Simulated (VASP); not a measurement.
# Si4Ge (I-43m) in VASP: relaxation of cell and atoms with PBE

Aim: the relaxation of cell and atoms of Si4Ge with PBE.

All numbers are computed with VASP 6.6.1; they aren't measurements. Logs are shortened: lines on timing, memory, paths and dates and some standing lists are left out, and cuts for length are marked.

**1. The cell of the first run**

It takes space group I-43m (No. 217, cubic). The conventional cell has a = 5.767 Å, b = 5.767 Å, c = 5.767 Å, α = 90.00°, β = 90.00°, γ = 90.00°. Si (site symmetry 3m) has 1 Ge at 1.71 Å within 2.3 Å. Ge (site symmetry -43m) has 4 Si at 1.71 Å within 2.3 Å.

**2. Relaxation of cell and atoms, PBE**

Contents of INCAR:

```
PREC = Accurate
ENCUT = 500
EDIFF = 1E-7
ISMEAR = 0
SIGMA = 0.2
LREAL = F
LASPH = T
NELM = 120
ALGO = Normal
ISIF = 3
LWAVE = F
LCHARG = F
GGA = PE
IBRION = 2
NSW = 36
EDIFFG = -0.08
GGA_COMPAT = F
NELMIN = 4
```

Contents of KPOINTS:

```
regular mesh
0
Gamma
  4 4 4
```

Contents of POSCAR:

```
Si4Ge
1.0
   -2.8836872400      2.8836872400      2.8836872400
    2.8836872400     -2.8836872400      2.8836872400
    2.8836872400      2.8836872400     -2.8836872400
Si Ge
4 1
Direct
    0.0000000000      0.6575005700      0.0000000000
    0.3424994300      0.3424994300      0.3424994300
    0.0000000000      0.0000000000      0.6575005700
    0.6575005700      0.0000000000      0.0000000000
    0.0000000000      0.0000000000      0.0000000000
```

Potentials or basis: VASP PAW PBE potentials, release 64 (Si, Ge_d).

On the command line:

```console
cat potpaw_PBE.64/Si/POTCAR potpaw_PBE.64/Ge_d/POTCAR > POTCAR
mpirun -np 1 vasp_std > vasp.out
```

OUTCAR:

```text
PREC = Accurate
   ENCUT = 500
   EDIFF = 1E-7
   ISMEAR = 0
   LREAL = F
   LASPH = T
   NELM = 120
   ISIF = 3
   GGA = PE
   IBRION = 2
   NSW = 36
   EDIFFG = -0.08
   NELMIN = 4

 ion  position               nearest neighbor table
   1  0.000  0.658  0.000-   5 1.71   4 2.79   3 2.79   2 2.79
   2  0.342  0.342  0.342-   5 1.71   3 2.79   1 2.79   4 2.79
   3  0.000  0.000  0.658-   5 1.71   1 2.79   4 2.79   2 2.79
   4  0.658  0.000  0.000-   5 1.71   3 2.79   1 2.79   2 2.79
   5  0.000  0.000  0.000-   1 1.71   2 1.71   3 1.71   4 1.71

  LATTYP: Found a body centered cubic cell.
 ALAT       =     5.7673744800

  Lattice vectors:

 A1 = (  -2.8836872400,   2.8836872400,   2.8836872400)
 A2 = (   2.8836872400,  -2.8836872400,   2.8836872400)
 A3 = (   2.8836872400,   2.8836872400,  -2.8836872400)

Analysis of symmetry for initial positions (statically):
=====================================================================
 Subroutine PRICEL returns:
 Original cell was already a primitive cell.

 Routine SETGRP: Setting up the symmetry group for a
 body centered cubic supercell.

 Subroutine GETGRP returns: Found 24 space group operations
 (whereof 24 operations were pure point group operations)
 out of a pool of 48 trial point group operations.

The static configuration has the point symmetry T_d .

Analysis of symmetry for dynamics (positions and initial velocities):
=====================================================================
 Subroutine PRICEL returns:
 Original cell was already a primitive cell.

 Routine SETGRP: Setting up the symmetry group for a
 body centered cubic supercell.

 Subroutine GETGRP returns: Found 24 space group operations
 (whereof 24 operations were pure point group operations)
 out of a pool of 48 trial point group operations.

The dynamic configuration has the point symmetry T_d .

 Subroutine INISYM returns: Found 24 space group operations
 (whereof 24 operations are pure point group operations),
 and found     1 'primitive' translations

----------------------------------------------------------------------------------------

                                     Primitive cell

  volume of cell :      95.9190

  direct lattice vectors                    reciprocal lattice vectors
    -2.883687240  2.883687240  2.883687240     0.000000000  0.173389122  0.173389122
     2.883687240 -2.883687240  2.883687240     0.173389122  0.000000000  0.173389122
     2.883687240  2.883687240 -2.883687240     0.173389122  0.173389122  0.000000000

  length of vectors
     4.994692813  4.994692813  4.994692813     0.245209249  0.245209249  0.245209249

  position of ions in fractional coordinates (direct lattice)
     0.000000000  0.657500570  0.000000000
     0.342499430  0.342499430  0.342499430
     0.000000000  0.000000000  0.657500570
     0.657500570  0.000000000  0.000000000
     0.000000000  0.000000000  0.000000000

  ion indices of the primitive-cell ions
   primitive index   ion index
                 1           1
                 2           2
                 3           3
                 4           4
                 5           5

----------------------------------------------------------------------------------------

 KPOINTS: regular mesh

Automatic generation of k-mesh.
 Grid dimensions read from file:
 generate k-points for:    4    4    4

 Generating k-lattice:

  Cartesian coordinates                     Fractional coordinates (reciprocal lattice)
     0.000000000  0.043347281  0.043347281     0.250000000  0.000000000  0.000000000
     0.043347281  0.000000000  0.043347281     0.000000000  0.250000000  0.000000000
     0.043347281  0.043347281  0.000000000     0.000000000  0.000000000  0.250000000

  Length of vectors
     0.061302312  0.061302312  0.061302312

  Shift w.r.t. Gamma in fractional coordinates (k-lattice)
     0.000000000  0.000000000  0.000000000

 Subroutine IBZKPT returns following result:
 ===========================================

 Found      8 irreducible k-points:

 Following reciprocal coordinates:
            Coordinates               Weight
  0.000000  0.000000  0.000000      1.000000
  0.250000  0.000000  0.000000     12.000000
  0.500000  0.000000  0.000000      6.000000
  0.250000  0.250000  0.000000     24.000000
  0.250000  0.250000  0.250000      2.000000
 -0.250000  0.250000  0.250000      6.000000
  0.500000  0.500000  0.250000     12.000000
  0.500000  0.500000  0.500000      1.000000
   k-points           NKPTS =      8   k-points in BZ     NKDIM =      8   number of bands    NBANDS=     19
   number of dos      NEDOS =    301   number of ions     NIONS =      5
   total plane-waves  NPLWV =  46656
   dimension x,y,z NGX =    36 NGY =   36 NGZ =   36
   dimension x,y,z NGXF=    72 NGYF=   72 NGZF=   72
   ions per type =               4   1
   NGX,Y,Z   is equivalent  to a cutoff of  11.98, 11.98, 11.98 a.u.
   NGXF,Y,Z  is equivalent  to a cutoff of  23.96, 23.96, 23.96 a.u.
 SYSTEM =  unknown system
   PREC   = accura    normal or accurate (medium, high low for compatibility)
   ISTART =      0    job   : 0-new  1-cont  2-samecut
   ICHARG =      2    charge: 1-file 2-atom 10-const
   ISPIN  =      1    spin polarized calculation?
   LNONCOLLINEAR =      F non collinear calculations
   LSORBIT =      F    spin-orbit coupling
   LASPH  =      T    aspherical Exc in radial PAW
   ENCUT  =  500.0 eV  36.75 Ry    6.06 a.u.   9.11  9.11  9.11*2*pi/ulx,y,z
   NELM   =    120;   NELMIN=  4; NELMDL= -5     # of ELM steps
   EDIFF  = 0.1E-06   stopping-criterion for ELM
   LREAL  =      F    real-space projection
   EDIFFG = -.8E-01   stopping-criterion for IOM
   NSW    =     36    number of steps for IOM
   IBRION =      2    ionic relax: 0-MD 1-quasi-New 2-CG
   NFREE  =      1    steps in history (QN), initial steepest desc. (CG)
   ISIF   =      3    stress and relaxation
   ISYM   =      2    0-nonsym 1-usesym 2-fastsym
   POTIM  = 0.5000    time-step for ionic-motion
   TEBEG  =    0.0;   TEEND  =   0.0 temperature during run
   PSTRESS=    0.0 pullay stress
   NELECT =      30.0000    total number of electrons
   NUPDOWN=      -1.0000    fix difference up-down
   EMIN   =  10.00;   EMAX   =-10.00  energy-range for DOS
   EFERMI =   0.00;   METHOD = LEGACY
   ISMEAR =     0;   SIGMA  =   0.20  broadening in eV -4-tet -1-fermi 0-gaus
   EFERMI_NEDOS =   21; number of points for ismear=-14 and -15
   IALGO  =     38    algorithm
   IMIX   =      4    mixing-type and parameters
     AMIX     =   0.40;   BMIX     =  1.00
     AMIX_MAG =   1.60;   BMIX_MAG =  1.00
  volume/ion in A,a.u.               =      19.18       129.46
  Fermi-wavevector in a.u.,A,eV,Ry     =   1.111255  2.099968 16.801670  1.234888
  Thomas-Fermi vector in A             =   2.247816
   LORBIT       =      0    0 simple, 1 ext, 2 COOP (PROOUT), +10 PAW based schemes
   GGA     = PE    functional components
   LHFCALC =     F    Hartree Fock is set to
   AEXX    =    0.0000 exact exchange contribution
   IVDW    =     0    specifies the selected vdW correction
   LEPSILON=     F    determine dielectric tensor
   LRPA    =     F    only Hartree local field effects (RPA)
 conjugate gradient relaxation of ions
 non-spin polarized calculation
 Gauss-broadening in eV      SIGMA  =   0.20
  energy-cutoff  :      500.00
  volume of cell :       95.92
 maximum number of plane-waves:      2491
   NGX = 19   NGY = 19   NGZ = 19

--------------------------------------- Ionic step        1  -------------------------------------------

 number of electron      30.0000003 magnetization

 Free energy of the ion-electron system (eV)
  ---------------------------------------------------
  ext. energy  EPLUGINS =         0.00000000
  ---------------------------------------------------
  free energy    TOTEN  =        -0.12723032 eV

  energy without entropy =       -0.11012410  energy(sigma->0) =       -0.11867721

------------------------ aborting loop because EDIFF is reached ----------------------------------------

  FORCE on cell =-STRESS in cart. coord.  units (eV):
  Direction    XX          YY          ZZ          XY          YZ          ZX
  --------------------------------------------------------------------------------------
  -------------------------------------------------------------------------------------
  Total       50.6741041     50.6741041     50.6741041      0.0000000      0.0000000      0.0000000
  in kB      846.4322515    846.4322515    846.4322515      0.0000000      0.0000000      0.0000000
  external PRESSURE =     846.4322515 kB  Pullay stress =       0.0000000 kB
[... 98 lines left out ...]
  FREE ENERGIE OF THE ION-ELECTRON SYSTEM (eV)
  ---------------------------------------------------
  free  energy   TOTEN  =       -11.9446477833 eV

  energy  without entropy=      -11.7736027431  energy(sigma->0) =      -11.85912526

 E-fermi :  -0.2637     XC(G=0):  -6.4919

 val. band max:       -0.2704200628   @ k =   0.5000   0.5000   0.2500
 cond. band min:      -0.0927084523   @ k =   0.2500   0.2500   0.0000
 fundamental gap:      0.1777116105
 Fermi energy:        -0.2636751143

 k-point     1 :       0.0000    0.0000    0.0000
  band No.  band energies     occupation
      1     -25.1372      2.00000
      2     -25.1372      2.00000
      3     -25.1340      2.00000
      4     -25.1340      2.00000
      5     -25.1340      2.00000
      6      -8.5459      2.00000
[... 153 lines left out ...]
      6      -7.8690      2.00000
[... 11 lines left out ...]
     18       0.3154      0.00004
     19       0.3154      0.00004

 E-fermi :   3.9054     XC(G=0):  -8.9614

 val. band max:        3.7491560006   @ k =   0.5000   0.0000   0.0000
 cond. band min:       3.9284069558   @ k =   0.2500   0.2500   0.0000
 fundamental gap:      0.1792509552
 Fermi energy:         3.9053808475

 k-point     1 :       0.0000    0.0000    0.0000
  band No.  band energies     occupation
      1     -20.6484      2.00000
      2     -20.6484      2.00000
      3     -20.6484      2.00000
      4     -20.6158      2.00000
      5     -20.6158      2.00000
      6      -7.7091      2.00000
[... 153 lines left out ...]
      6      -6.4163      2.00000
[... 11 lines left out ...]
     18       4.4447      0.00014
     19       7.0204      0.00000

 E-fermi :   4.8253     XC(G=0):  -9.3288

 val. band max:        4.6233677715   @ k =   0.5000   0.0000   0.0000
 cond. band min:       4.8857610122   @ k =   0.2500   0.2500   0.0000
 fundamental gap:      0.2623932406
 Fermi energy:         4.8252697724

 k-point     1 :       0.0000    0.0000    0.0000
  band No.  band energies     occupation
      1     -19.9943      2.00000
      2     -19.9943      2.00000
      3     -19.9943      2.00000
      4     -19.9580      2.00000
      5     -19.9580      2.00000
      6      -7.4040      2.00000
[... 153 lines left out ...]
      6      -5.8798      2.00000
[... 11 lines left out ...]
     18       5.4907      0.00000
     19       8.1777      0.00000

[... ionic steps 4 to 14 ...]

--------------------------------------- Ionic step       15  -------------------------------------------

 number of electron      29.9999990 magnetization

------------------------ aborting loop because EDIFF is reached ----------------------------------------
[... 73 lines left out ...]
--------------------------------------- Ionic step       17  -------------------------------------------

 number of electron      29.9999990 magnetization

 Free energy of the ion-electron system (eV)
  ---------------------------------------------------
  ext. energy  EPLUGINS =         0.00000000
  ---------------------------------------------------
  free energy    TOTEN  =       -22.11005897 eV

  energy without entropy =      -22.03851892  energy(sigma->0) =      -22.07428895

 E-fermi :   6.9109     XC(G=0): -10.1487

 val. band max:        6.8222179305   @ k =   0.2500   0.2500   0.0000
 cond. band min:       6.9726315969   @ k =   0.5000   0.5000   0.2500
 fundamental gap:      0.1504136664
 Fermi energy:         6.9109242037

 k-point     1 :       0.0000    0.0000    0.0000
  band No.  band energies     occupation
      1     -18.4380      2.00000
      2     -18.4380      2.00000
      3     -18.4380      2.00000
      4     -18.3951      2.00000
      5     -18.3951      2.00000
      6      -6.6999      2.00000
[... 197 lines left out ...]
  FREE ENERGIE OF THE ION-ELECTRON SYSTEM (eV)
  ---------------------------------------------------
  free  energy   TOTEN  =       -22.1100589740 eV

  energy  without entropy=      -22.0385189161  energy(sigma->0) =      -22.07428895

 reached required accuracy - stopping structural energy minimisation
```

It took 1.9 min on 1 thread of Intel Xeon 6975P-C (Granite Rapids), shared host; peak memory 0.2 GiB.

Results:

| Item | Value |
| --- | --- |
| Free energy | -22.1101 eV |
| Relaxed volume | 18.92 Å³/atom |
| Relaxed cell | a = 4.971 Å, b = 4.971 Å, c = 4.971 Å, α = 109.47°, β = 109.47°, γ = 109.47° |
| Space group after relaxing (to 0.05 Å) | Im-3m (No. 229) |
| Energy gained by relaxing | 4396.6 meV/atom |
| Ionic steps | 17 |
| Pressure after relaxing | 0.1 GPa |
| Largest force after relaxing | 0.031 eV/Å |
| Band gap on the k mesh | zero (band 15 reaches 6.97 eV, above the bottom of band 16 at 4.26 eV) |

Forces on the atoms (eV/Å):
```
Si  -0.018  0.018 -0.018
Si   0.018  0.018  0.018
Si  -0.018 -0.018  0.018
Si   0.018 -0.018 -0.018
Ge   0.000  0.000  0.000
```

The path:
| step | energy change (eV) | largest force (eV/Å) | pressure (GPa) | volume (Å³) |
| --- | --- | --- | --- | --- |
| 1 | 0.0000 | 23.1887 | 84.64 | 95.92 |
| 2 | -10.2276 | 0.7546 | -9.23 | 316.61 |
| 3 | -11.8174 | 0.4927 | -8.45 | 281.78 |
| 4 | -12.9445 | 0.3112 | -8.37 | 257.26 |
| 5 | -18.2910 | 0.0121 | -10.48 | 163.56 |
| 6 | -20.0476 | 1.2614 | -5.20 | 126.75 |
| 7 | -20.0452 | 1.3408 | -4.85 | 125.95 |
| 8 | -20.6451 | 1.4991 | -3.25 | 114.93 |
| 9 | -21.4334 | 1.6525 | 8.80 | 86.77 |
| 10 | -21.6821 | 0.8342 | 8.58 | 85.59 |
| 11 | -21.7335 | 0.2206 | 9.17 | 84.71 |
| 12 | -21.9187 | 0.1733 | 3.89 | 89.34 |
| 13 | -21.9778 | 0.1200 | -0.53 | 95.68 |
| 14 | -21.9792 | 0.1259 | -0.09 | 94.88 |
| 15 | -21.9793 | 0.1274 | 0.03 | 94.67 |
| 16 | -21.9806 | 0.1034 | 0.07 | 94.65 |
| 17 | -21.9828 | 0.0312 | 0.06 | 94.59 |

Final structure:
```
CELL_PARAMETERS angstrom
-2.87027 2.87027 2.87027
2.87027 -2.87027 2.87027
2.87027 2.87027 -2.87027
ATOMIC_POSITIONS crystal
Si 0.00000 0.50074 0.00000
Si 0.49926 0.49926 0.49926
Si 0.00000 0.00000 0.50074
Si 0.50074 0.00000 0.00000
Ge 0.00000 0.00000 0.00000
```

Caveat: the k points lie up to 0.39 Å⁻¹ apart in the final cell; the relaxation stopped at a loose force limit of 0.08 eV/Å, so its end isn't a converged minimum.
